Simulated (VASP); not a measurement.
Wanted: the native input for a VASP 6.6.1 run.

* Task: relaxation of cell and atoms
* Functional: PBE
* Potentials or basis: VASP PAW PBE potentials, release 64 (Bi_d, O_h)
* Cutoff: 1340 eV
* k mesh: 5 × 5 × 3
* Occupations: gaussian, width 0.2 eV
* Spin: no spin polarisation
* Dipole correction: no
* Further INCAR settings: ALGO = Normal; EDIFF = 1e-07; IBRION = 2; EDIFFG = -0.08; NSW = 36; ISIF = 3

The structure of BiO5 lies in POSCAR:

```
BiO5
1.0
    4.2048515500      0.0000000000      0.0000000000
   -2.1024257800      3.6415082700      0.0000000000
    0.0000000000      0.0000000000      5.5140222500
Bi O
1 5
Direct
    0.0000000000      0.0000000000      0.5000000000
    0.5000000000      0.0000000000      0.5000000000
    0.0000000000      0.5000000000      0.5000000000
    0.5000000000      0.5000000000      0.5000000000
    0.3333333300      0.6666666700      0.0000000000
    0.6666666700      0.3333333300      0.0000000000
```

The cell was generated, and may not be a known phase.

One way to write it, as run:

INCAR

```
ALGO     = Normal         # electronic algorithm
EDIFF    = 1E-7           # SCF threshold, eV
EDIFFG   = -0.08          # ionic threshold
ENCUT    = 1340           # plane-wave cutoff, eV
GGA      = PE             # functional
GGA_COMPAT= F            
IBRION   = 2              # ionic algorithm
ISIF     = 3              # what is computed and relaxed
ISMEAR   = 0              # smearing method
LASPH    = T              # aspherical terms in the spheres
LCHARG   = F              # write CHGCAR
LREAL    = F              # projectors in reciprocal space
LWAVE    = F              # write WAVECAR
NELM     = 120            # most SCF steps
NELMIN   = 4            
NSW      = 36             # ionic steps
PREC     = Accurate       # precision mode
SIGMA    = 0.2            # smearing width, eV
```

KPOINTS

```
k-points
0
Gamma
  5 5 3
```

Potentials or basis: VASP PAW PBE potentials, release 64 (Bi_d, O_h).

Command:

```console
$ cat potpaw_PBE.64/Bi_d/POTCAR potpaw_PBE.64/O_h/POTCAR > POTCAR
$ mpirun -np 1 vasp_std > vasp.out
```

Results of the run:

```json
{
  "Relaxed volume": "17.17 Å³/atom",
  "Relaxed cell": "a = 4.400 Å, b = 4.400 Å, c = 6.143 Å, α = 90.00°, β = 90.00°, γ = 120.00°",
  "Space group after relaxing (to 0.1 Å)": "P6/mmm (No. 191)",
  "Energy gained by relaxing": "77.0 meV/atom",
  "Ionic steps": "7",
  "Pressure after relaxing": "0.0 GPa",
  "Band gap on the k mesh": "zero (an odd number of electrons rules out a gap without spin polarisation)"
}
```

Caveat: the k points lie up to 0.34 Å⁻¹ apart in the final cell, too coarse for converged energies and pressures of a metal; the volume moved by over 15 % at a fixed basis, so the end points are rough; spin-orbit coupling is left out, which moves the levels of the heavy elements; an odd number of electrons without spin polarisation forces a metal; a magnetic or distorted state may lie lower.

Wall time 13 min on 1 thread of Intel(R) Xeon(R) Platinum 8259CL CPU @ 2.50GHz (Skylake/Cascade Lake), on a shared host, peak memory 0.51 GiB.
